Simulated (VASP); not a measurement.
Input of a VASP 6.6.1 run:

The input INCAR:

```
PREC = Accurate ; ENCUT = 400
EDIFF = 1E-6 ; ISMEAR = 0
SIGMA = 0.15 ; LREAL = F
LASPH = T ; NELM = 120
ALGO = Normal ; ISIF = 2
LWAVE = F ; LCHARG = F
GGA = PE ; NBANDS = 65
GGA_COMPAT = F ; NELMDL = -8
```

KPOINTS

```
Automatic mesh
0
Gamma
  4 4 1
```

POSCAR

```
HfTi4S8
1.0
    6.8200000000      0.0000000000      0.0000000000
   -3.4100000000      5.9062930000      0.0000000000
    0.0000000000      0.0000000000     14.9000000000
Ti S Hf
4 8 1
Direct
   -0.0035001492     -0.0061803571      0.1660517450
    0.0149158681      0.4996223520      0.1556755705
    0.4929758206     -0.0050375083      0.1715861074
    0.4951758829      0.4905960473      0.1711096644
    0.3111389665      0.1494937688      0.2739431544
    0.1782664638      0.3265965640      0.0695871141
    0.3743765748      0.6812933256      0.2826146309
    0.1769260560      0.8385679478      0.0704873154
    0.8490936341      0.2058714324      0.2635918121
    0.6676815931      0.3275983768      0.0749057047
    0.8486304433      0.6298028222      0.2632174497
    0.6621621104      0.8258579451      0.0761533557
    0.7710790951      0.8778162546      0.3382576510
```

Potentials or basis: VASP PAW PBE potentials, release 64 (Ti_sv, S, Hf_pv).

Command:

```sh
$ cat potpaw_PBE.64/Ti_sv/POTCAR potpaw_PBE.64/S/POTCAR potpaw_PBE.64/Hf_pv/POTCAR > POTCAR
$ mpirun -np 1 vasp_std > vasp.out
```

**Question.** Predict the band gap on the k mesh.

**Answer.** Zero (bands 53 and 54 overlap by 0.29 eV).

**Question.** Estimate the largest force.

**Answer.** 1.233 eV/Å.

Forces on the atoms (eV/Å):
```
Ti   0.052  0.028  0.002
Ti  -0.092 -0.032 -0.052
Ti   0.048  0.120  0.071
Ti   0.135 -0.058  0.092
S    0.240  0.146 -0.207
S    0.058  0.044  0.014
S    0.056  0.028  0.201
S    0.070  0.037 -0.004
S    0.312 -0.103  0.119
S    0.031  0.013 -0.110
S    0.139  0.287  0.081
S    0.037  0.007  0.062
Hf  -1.086 -0.516 -0.271
```

Caveat: there is no dipole correction, which matters where the two faces differ; spin-orbit coupling is left out, which moves the levels of the heavy elements.

The PBE single point behind this (13 atoms in its input) needed 19 min (wall time) on one MPI rank of virtual AMD Turin. The host was shared with other jobs, which can slow a run.
